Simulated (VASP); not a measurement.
# MgO (P6_3/mmc) in VASP: a series of runs

The runs below take MgO through relaxation of cell and atoms, with LDA.

Program: VASP 6.6.1. These are calculated values, not measurements. Logs are shortened: lines on timing, memory, paths and dates and some standing lists are left out, and cuts for length are marked.

## Step 1: The cell of the first run

It takes space group P6_3/mmc (No. 194, hexagonal). The conventional cell has a = 3.390 Å, b = 3.390 Å, c = 4.075 Å, α = 90.00°, β = 90.00°, γ = 120.00°. Mg (site symmetry -6m2) has 5 O at 1.96 to 2.04 Å within 2.6 Å. Within 2.6 Å of O (site symmetry -6m2) lie 5 Mg at 1.96 to 2.04 Å.

## Step 2: Relaxation of cell and atoms, LDA, target pressure 15 GPa, at which the enthalpy is minimised

The input, INCAR:

```
SYSTEM = MgO
  PREC = Accurate
  ENCUT = 600
  EDIFF = 1E-7
  ISMEAR = 0
  SIGMA = 0.01
  LREAL = .False.
  LASPH = .True.
  NELM = 120
  ALGO = Normal
  ISIF = 3
  LWAVE = .False.
  LCHARG = .False.
  GGA = CA
  IBRION = 2
  NSW = 80
  EDIFFG = -0.001
  PSTRESS = 150.0
  GGA_COMPAT = .False.
  NELMIN = 4
```

The input, KPOINTS:

```
Automatic mesh
0
Gamma
  12 12 6
  0 0 0
```

The input, POSCAR:

```
MgO
1.0
    3.3902420020      0.0000000000      0.0000000000
   -1.6951210010      2.9360356988      0.0000000000
    0.0000000000      0.0000000000      4.0747144261
Mg O
2 2
Direct
    0.6666666667      0.3333333333      0.7500000000
    0.3333333333      0.6666666667      0.2500000000
    0.6666666667      0.3333333333      0.2500000000
    0.3333333333      0.6666666667      0.7500000000
```

Potentials or basis: VASP PAW LDA potentials, release 64 (Mg, O).

Run with:

```bash
> cat potpaw_LDA.64/Mg/POTCAR potpaw_LDA.64/O/POTCAR > POTCAR
> mpirun -np 1 vasp_std > vasp.out
```

OUTCAR:

```text
SYSTEM = MgO
   PREC = Accurate
   ENCUT = 600
   EDIFF = 1E-7
   ISMEAR = 0
   LREAL = .False.
   LASPH = .True.
   NELM = 120
   ISIF = 3
   GGA = CA
   IBRION = 2
   NSW = 80
   EDIFFG = -0.001
   PSTRESS = 150.0
   NELMIN = 4

 ion  position               nearest neighbor table
   1  0.667  0.333  0.750-   4 1.96   4 1.96   4 1.96   3 2.04   3 2.04   2 2.83   2 2.83   2 2.83
                             2 2.83   2 2.83   2 2.83
   2  0.333  0.667  0.250-   3 1.96   3 1.96   3 1.96   4 2.04   4 2.04   1 2.83   1 2.83   1 2.83
                             1 2.83   1 2.83   1 2.83
   3  0.667  0.333  0.250-   2 1.96   2 1.96   2 1.96   1 2.04   1 2.04
   4  0.333  0.667  0.750-   1 1.96   1 1.96   1 1.96   2 2.04   2 2.04

  LATTYP: Found a hexagonal cell.
 ALAT       =     3.3902420020
 C/A-ratio  =     1.2018948570

  Lattice vectors:

 A1 = (   3.3902420020,   0.0000000000,   0.0000000000)
 A2 = (  -1.6951210010,   2.9360356988,   0.0000000000)
 A3 = (   0.0000000000,   0.0000000000,   4.0747144261)

Analysis of symmetry for initial positions (statically):
=====================================================================
 Subroutine PRICEL returns:
 Original cell was already a primitive cell.

 Routine SETGRP: Setting up the symmetry group for a
 hexagonal supercell.

 Subroutine GETGRP returns: Found 24 space group operations
 (whereof 12 operations were pure point group operations)
 out of a pool of 24 trial point group operations.

The static configuration has the point symmetry D_3d.
 The point group associated with its full space group is D_6h.

Analysis of symmetry for dynamics (positions and initial velocities):
=====================================================================
 Subroutine PRICEL returns:
 Original cell was already a primitive cell.

 Routine SETGRP: Setting up the symmetry group for a
 hexagonal supercell.

 Subroutine GETGRP returns: Found 24 space group operations
 (whereof 12 operations were pure point group operations)
 out of a pool of 24 trial point group operations.

The dynamic configuration has the point symmetry D_3d.
 The point group associated with its full space group is D_6h.

 Subroutine INISYM returns: Found 24 space group operations
 (whereof 12 operations are pure point group operations),
 and found     1 'primitive' translations

----------------------------------------------------------------------------------------

[... 115 lines left out ...]
     AMIX     =   0.40;   BMIX     =  1.00
     AMIX_MAG =   1.60;   BMIX_MAG =  1.00
  volume/ion in A,a.u.               =      10.14        68.43
  Fermi-wavevector in a.u.,A,eV,Ry     =   1.200656  2.268910 19.613801  1.441574
  Thomas-Fermi vector in A             =   2.336486
   LORBIT       =      0    0 simple, 1 ext, 2 COOP (PROOUT), +10 PAW based schemes
   GGA     = CA    functional components
   LHFCALC =     F    Hartree Fock is set to
   AEXX    =    0.0000 exact exchange contribution
   IVDW    =     0    specifies the selected vdW correction
   LEPSILON=     F    determine dielectric tensor
   LRPA    =     F    only Hartree local field effects (RPA)
 conjugate gradient relaxation of ions
 non-spin polarized calculation
 Gauss-broadening in eV      SIGMA  =   0.01
  energy-cutoff  :      600.00
  volume of cell :       40.56
 maximum number of plane-waves:      1372
 NGX is ok and might be reduce to    28

--------------------------------------- Ionic step        1  -------------------------------------------

 number of electron      16.0000001 magnetization

 Free energy of the ion-electron system (eV)
  ---------------------------------------------------
  ext. energy  EPLUGINS =         0.00000000
  ---------------------------------------------------
  free energy    TOTEN  =       -26.50333587 eV

  energy without entropy =      -26.50333587  energy(sigma->0) =      -26.50333587

------------------------ aborting loop because EDIFF is reached ----------------------------------------

  FORCE on cell =-STRESS in cart. coord.  units (eV):
  Direction    XX          YY          ZZ          XY          YZ          ZX
  --------------------------------------------------------------------------------------
  -------------------------------------------------------------------------------------
  Total        1.5214488      1.5214488      1.5190791      0.0000000      0.0000000      0.0000000
  in kB       60.1005859     60.1005859     60.0069774      0.0000000      0.0000000      0.0000000
  external PRESSURE =     -89.9306170 kB  Pullay stress =     150.0000000 kB
[... 267 lines left out ...]
--------------------------------------- Ionic step        8  -------------------------------------------

 number of electron      15.9999999 magnetization

 Free energy of the ion-electron system (eV)
  ---------------------------------------------------
  ext. energy  EPLUGINS =         0.00000000
  ---------------------------------------------------
  free energy    TOTEN  =       -26.38393998 eV

  energy without entropy =      -26.38393998  energy(sigma->0) =      -26.38393998

 E-fermi :   2.6682     XC(G=0): -11.1920

 val. band max:        2.6020912339   @ k =   0.0000   0.0000   0.0000
 cond. band min:       6.6043870817   @ k =   0.0000   0.0000   0.0000
 fundamental gap:      4.0022958478
 Fermi energy:         2.6682301077

 k-point     1 :       0.0000    0.0000    0.0000
  band No.  band energies     occupation
      1     -14.6886      2.00000
      2     -12.8549      2.00000
      3      -1.6057      2.00000
      4       0.5751      2.00000
      5       0.5751      2.00000
      6       1.5943      2.00000
      7       1.5943      2.00000
      8       2.6021      2.00000
      9       6.6044      0.00000
     10      12.8924      0.00000
     11      15.6653      0.00000
     12      15.7657      0.00000
[... 331 lines left out ...]
 k-point    24 :       0.3333   -0.0000    0.1667
  band No.  band energies     occupation
      1     -13.9936      2.00000
      2     -13.0606      2.00000
      3      -1.4279      2.00000
      4      -0.4670      2.00000
      5       0.1347      2.00000
      6       0.3730      2.00000
      7       1.7580      2.00000
      8       1.8737      2.00000
      9       9.3166      0.00000
     10      12.1002      0.00000
     11      13.9468      0.00000
     12      15.9137      0.00000

 [... further k-points ...]

------------------------ aborting loop because EDIFF is reached ----------------------------------------

  FORCE on cell =-STRESS in cart. coord.  units (eV):
  Direction    XX          YY          ZZ          XY          YZ          ZX
  --------------------------------------------------------------------------------------
  -------------------------------------------------------------------------------------
  Total        3.6241170      3.6241170      3.6239314     -0.0000000     -0.0000000      0.0000000
  in kB      149.9911078    149.9911078    149.9834259     -0.0000000     -0.0000000      0.0000000
  external PRESSURE =      -0.0114528 kB  Pullay stress =     150.0000000 kB
[... 23 lines left out ...]
  energy  without entropy=      -26.3839399756  energy(sigma->0) =      -26.38393998

  enthalpy is  TOTEN    =       -22.7596081096 eV   P V=        3.6243318661

 reached required accuracy - stopping structural energy minimisation
```

It took 3.9 min on 1 thread of Intel Xeon 8259CL, shared host; peak memory 0.19 GiB.

Results:

* Free energy: -26.3839 eV
* Relaxed volume: 9.68 Å³/atom
* Relaxed cell: a = 3.337 Å, b = 3.337 Å, c = 4.015 Å, α = 90.00°, β = 90.00°, γ = 120.00°
* Space group after relaxing (to 0.1 Å): P6_3/mmc (No. 194)
* Energy change on relaxing (the run minimises the enthalpy): +29.8 meV/atom
* Ionic steps: 8
* Pressure after relaxing: 15.0 GPa
* Band gap on the k mesh: 4.00 eV

The path:
```
step  energy change (eV)  largest force (eV/Å)  pressure (GPa)  volume (Å³)
   1              0.0000                0.0000            6.01        40.56
   2              0.2863                0.0000           23.36        37.31
   3              0.1183                0.0000           14.94        38.72
   4              0.1217                0.0000           15.14        38.69
   5              0.1177                0.0000           14.90        38.73
   6              0.1183                0.0000           14.94        38.72
   7              0.1196                0.0000           15.01        38.71
   8              0.1194                0.0000           15.00        38.71
```

Final structure:
```
Mg O
1.0
     3.33670    0.00000    0.00000
    -1.66835    2.88966    0.00000
     0.00000    0.00000    4.01498
Mg O
2 2
Cartesian
  1.6683 0.9632 3.0112
  0.0000 1.9264 1.0037
  1.6683 0.9632 1.0037
  0.0000 1.9264 3.0112
```

Caveat: the cell is relaxed towards a set pressure, so the run minimises the enthalpy, not the energy. A k mesh can miss the band edges.

## Step 3: Relaxation of cell and atoms, LDA, target pressure 3 GPa, at which the enthalpy is minimised

This run uses another cell than the first one, of 10.45 Å³/atom.

The input, INCAR:

```
ALGO = Normal
EDIFF = 1E-7
EDIFFG = -0.001
ENCUT = 600
GGA = CA
GGA_COMPAT = False
IBRION = 2
ISIF = 3
ISMEAR = 0
LASPH = True
LCHARG = False
LREAL = False
LWAVE = False
NELM = 120
NELMIN = 4
NSW = 80
PREC = Accurate
PSTRESS = 30.0
SIGMA = 0.01
```

The input, KPOINTS:

```
k-points
0
Gamma
  12 12 6
```

The input, POSCAR:

```
MgO
1.0
    3.4265760577      0.0000000000      0.0000000000
   -1.7132880288      2.9675019139      0.0000000000
    0.0000000000      0.0000000000      4.1125883338
Mg O
2 2
Direct
    0.6666666667      0.3333333333      0.7500000000
    0.3333333333      0.6666666667      0.2500000000
    0.6666666667      0.3333333333      0.2500000000
    0.3333333333      0.6666666667      0.7500000000
```

Potentials or basis: VASP PAW LDA potentials, release 64 (Mg, O).

Run with:

```bash
> cat potpaw_LDA.64/Mg/POTCAR potpaw_LDA.64/O/POTCAR > POTCAR
> mpirun -np 1 vasp_std > vasp.out
```

OUTCAR:

```text
EDIFF = 1E-7
   EDIFFG = -0.001
   ENCUT = 600
   GGA = CA
   IBRION = 2
   ISIF = 3
   ISMEAR = 0
   LASPH = True
   LREAL = False
   NELM = 120
   NELMIN = 4
   NSW = 80
   PREC = Accurate
   PSTRESS = 30.0

 ion  position               nearest neighbor table
   1  0.667  0.333  0.750-   4 1.98   4 1.98   4 1.98   3 2.06   3 2.06   2 2.85   2 2.85   2 2.85
                             2 2.85   2 2.85   2 2.85
   2  0.333  0.667  0.250-   3 1.98   3 1.98   3 1.98   4 2.06   4 2.06   1 2.85   1 2.85   1 2.85
                             1 2.85   1 2.85   1 2.85
   3  0.667  0.333  0.250-   2 1.98   2 1.98   2 1.98   1 2.06   1 2.06
   4  0.333  0.667  0.750-   1 1.98   1 1.98   1 1.98   2 2.06   2 2.06

  LATTYP: Found a hexagonal cell.
 ALAT       =     3.4265760577
 C/A-ratio  =     1.2002034289

  Lattice vectors:

 A1 = (   3.4265760577,   0.0000000000,   0.0000000000)
 A2 = (  -1.7132880288,   2.9675019139,   0.0000000000)
 A3 = (   0.0000000000,   0.0000000000,   4.1125883338)

Analysis of symmetry for initial positions (statically):
=====================================================================
 Subroutine PRICEL returns:
 Original cell was already a primitive cell.

 Routine SETGRP: Setting up the symmetry group for a
 hexagonal supercell.

 Subroutine GETGRP returns: Found 24 space group operations
 (whereof 12 operations were pure point group operations)
 out of a pool of 24 trial point group operations.

The static configuration has the point symmetry D_3d.
 The point group associated with its full space group is D_6h.

Analysis of symmetry for dynamics (positions and initial velocities):
=====================================================================
 Subroutine PRICEL returns:
 Original cell was already a primitive cell.

 Routine SETGRP: Setting up the symmetry group for a
 hexagonal supercell.

 Subroutine GETGRP returns: Found 24 space group operations
 (whereof 12 operations were pure point group operations)
[... 146 lines left out ...]

--------------------------------------- Ionic step        1  -------------------------------------------

 number of electron      16.0000000 magnetization

 Free energy of the ion-electron system (eV)
  ---------------------------------------------------
  ext. energy  EPLUGINS =         0.00000000
  ---------------------------------------------------
  free energy    TOTEN  =       -26.53370224 eV

  energy without entropy =      -26.53370224  energy(sigma->0) =      -26.53370224

------------------------ aborting loop because EDIFF is reached ----------------------------------------

  FORCE on cell =-STRESS in cart. coord.  units (eV):
  Direction    XX          YY          ZZ          XY          YZ          ZX
  --------------------------------------------------------------------------------------
  -------------------------------------------------------------------------------------
  Total        0.2615048      0.2615048      0.2848966      0.0000000      0.0000000      0.0000000
  in kB       10.0189838     10.0189838     10.9151868      0.0000000      0.0000000      0.0000000
  external PRESSURE =     -19.6822819 kB  Pullay stress =      30.0000000 kB
[... 227 lines left out ...]
--------------------------------------- Ionic step        7  -------------------------------------------

 number of electron      16.0000000 magnetization

 Free energy of the ion-electron system (eV)
  ---------------------------------------------------
  ext. energy  EPLUGINS =         0.00000000
  ---------------------------------------------------
  free energy    TOTEN  =       -26.52718281 eV

  energy without entropy =      -26.52718281  energy(sigma->0) =      -26.52718281

 E-fermi :   2.2057     XC(G=0): -10.8891

 val. band max:        2.1179993750   @ k =   0.0000   0.0000   0.0000
 cond. band min:       5.7763019217   @ k =   0.0000   0.0000   0.0000
 fundamental gap:      3.6583025467
 Fermi energy:         2.2056937753

 k-point     1 :       0.0000    0.0000    0.0000
  band No.  band energies     occupation
      1     -14.8416      2.00000
      2     -13.1969      2.00000
      3      -1.8314      2.00000
      4       0.2297      2.00000
      5       0.2297      2.00000
      6       1.2134      2.00000
      7       1.2134      2.00000
      8       2.1180      2.00000
      9       5.7763      0.00000
     10      11.8665      0.00000
     11      14.6669      0.00000
     12      14.8181      0.00000
[... 331 lines left out ...]
 k-point    24 :       0.3333   -0.0000    0.1667
  band No.  band energies     occupation
      1     -14.2231      2.00000
      2     -13.3890      2.00000
      3      -1.6664      2.00000
      4      -0.7623      2.00000
      5      -0.1918      2.00000
      6       0.0272      2.00000
      7       1.3444      2.00000
      8       1.4558      2.00000
      9       8.5480      0.00000
     10      11.3131      0.00000
     11      12.8995      0.00000
     12      14.7271      0.00000

 [... further k-points ...]

------------------------ aborting loop because EDIFF is reached ----------------------------------------

  FORCE on cell =-STRESS in cart. coord.  units (eV):
  Direction    XX          YY          ZZ          XY          YZ          ZX
  --------------------------------------------------------------------------------------
  -------------------------------------------------------------------------------------
  Total        0.7738297      0.7738297      0.7733808      0.0000000      0.0000000      0.0000000
  in kB       30.0210691     30.0210691     30.0036519      0.0000000      0.0000000      0.0000000
  external PRESSURE =       0.0152634 kB  Pullay stress =      30.0000000 kB
[... 23 lines left out ...]
  energy  without entropy=      -26.5271828142  energy(sigma->0) =      -26.52718281

  enthalpy is  TOTEN    =       -25.7538961587 eV   P V=        0.7732866555

 reached required accuracy - stopping structural energy minimisation
```

OSZICAR:

```text
N       E                     dE             d eps       ncg     rms          rms(c)
DAV:   1     0.783145351725E+02    0.78315E+02   -0.87420E+03  1824   0.135E+03
DAV:   2    -0.254196599359E+02   -0.10373E+03   -0.93589E+02  2544   0.256E+02
DAV:   3    -0.306017776656E+02   -0.51821E+01   -0.51528E+01  2272   0.621E+01
DAV:   4    -0.306330033911E+02   -0.31226E-01   -0.31219E-01  2088   0.552E+00
[... 47 lines left out ...]
       N       E                     dE             d eps       ncg     rms          rms(c)
DAV:   1    -0.265271868502E+02    0.12777E-03   -0.10586E-04  1880   0.107E-01    0.142E-02
DAV:   2    -0.265271830768E+02    0.37734E-05   -0.13277E-05  1988   0.333E-02    0.314E-03
DAV:   3    -0.265271829012E+02    0.17551E-06   -0.26030E-07  2076   0.515E-03    0.173E-03
DAV:   4    -0.265271828142E+02    0.87049E-07   -0.90733E-08   996   0.328E-03
   7 F= -.25753896E+02 E0= -.25753896E+02  d E =-.636080E-06
```

Run time: 3.6 min. Hardware: 1 thread of Intel Xeon 8259CL, shared host; peak memory 0.19 GiB.

What came out:

* Free energy: -26.5272 eV
* Relaxed volume: 10.32 Å³/atom
* Relaxed cell: a = 3.411 Å, b = 3.411 Å, c = 4.098 Å, α = 90.00°, β = 90.00°, γ = 120.00°
* Space group after relaxing (to 0.1 Å): P6_3/mmc (No. 194)
* Energy change on relaxing (the run minimises the enthalpy): +1.6 meV/atom
* Ionic steps: 7
* Pressure after relaxing: 3.0 GPa
* Band gap on the k mesh: 3.66 eV

Step by step:
```
step  energy change (eV)  largest force (eV/Å)  pressure (GPa)  volume (Å³)
   1              0.0000                0.0000            1.03        41.82
   2              0.0120                0.0000            4.01        41.05
   3              0.0065                0.0000            3.00        41.30
   4              0.0067                0.0000            3.04        41.29
   5              0.0064                0.0000            2.98        41.30
   6              0.0064                0.0000            2.98        41.31
   7              0.0065                0.0000            3.00        41.30
```

Final structure:
```yaml
crystal:
  lattice:
    - [3.41136, 0.00000, 0.00000]
    - [-1.70568, 2.95433, 0.00000]
    - [0.00000, 0.00000, 4.09773]
  atoms:
    - { symbol: Mg, position: [0.66667, 0.33333, 0.75000] }
    - { symbol: Mg, position: [0.33333, 0.66667, 0.25000] }
    - { symbol: O, position: [0.66667, 0.33333, 0.25000] }
    - { symbol: O, position: [0.33333, 0.66667, 0.75000] }
```

Caveat: the cell is relaxed towards a set pressure, so the run minimises the enthalpy, not the energy.
